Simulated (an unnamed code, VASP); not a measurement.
# Two plane-wave programs on InSbH2

```
In Sb H
1.0
     4.64532    0.00000    0.00000
    -2.32266    4.02297    0.00000
     0.00000    0.00000   18.77456
In Sb H
1 1 2
Direct
  0.33333 0.66667 0.25431
  0.66667 0.33333 0.21305
  0.32936 0.66468 0.34646
  0.67064 0.33532 0.34646
```

Alike in both runs: task single point; functional PBE; dispersion D3(BJ); k mesh 6 × 6 × 1; occupations gaussian, width 0.05 eV; no spin polarisation.

|  | VASP | unnamed code |
| --- | --- | --- |
| version | VASP 6.6.1 | unnamed code |
| potentials or method | VASP PAW PBE potentials, release 64 (In_d, Sb, H), cutoff 400 eV | scalar-relativistic, plane waves, PAW |
| valence electrons in the cell | 20 | 30 |

|  | VASP | unnamed code | unnamed code less VASP |
| --- | --- | --- | --- |
| gap on the k mesh at the Fermi level (eV) | 0.46 | 0.47 | +0.007 |
| least direct gap on the mesh (eV) | 0.55 | 0.55 | -0.006 |
| rms of the force components (eV/Å) | 0.880 | 0.880 | +0.0006 |

Atom by atom the forces differ by 0.003 eV/Å (rms over components). VASP's potentials hold 20 valence electrons a cell and the unnamed code's 30, so a difference there can come from the potentials and not from the codes. The unnamed code's warnings: structure snapped to symmetry.

Neither program's run includes spin-orbit coupling.

Run times:

|  | VASP | unnamed code |
| --- | --- | --- |
| wall time | not given | 7.6 s |
| run on | 1 core | 1 thread |
| processor | Intel Xeon 8259CL | Intel Xeon Platinum 8488C (Sapphire Rapids) |
| launch command | `mpirun -np 1 vasp_std > vasp.out` | `dft run input.yaml --threads 1 --pin off --max-ram 3072MiB --backend cpu --events-out ev --progress --plain --runs-dir out` |

Each run was timed once on a host shared with other jobs, which can slow it. A time includes anything else that the run computed. The unnamed code was a development build.
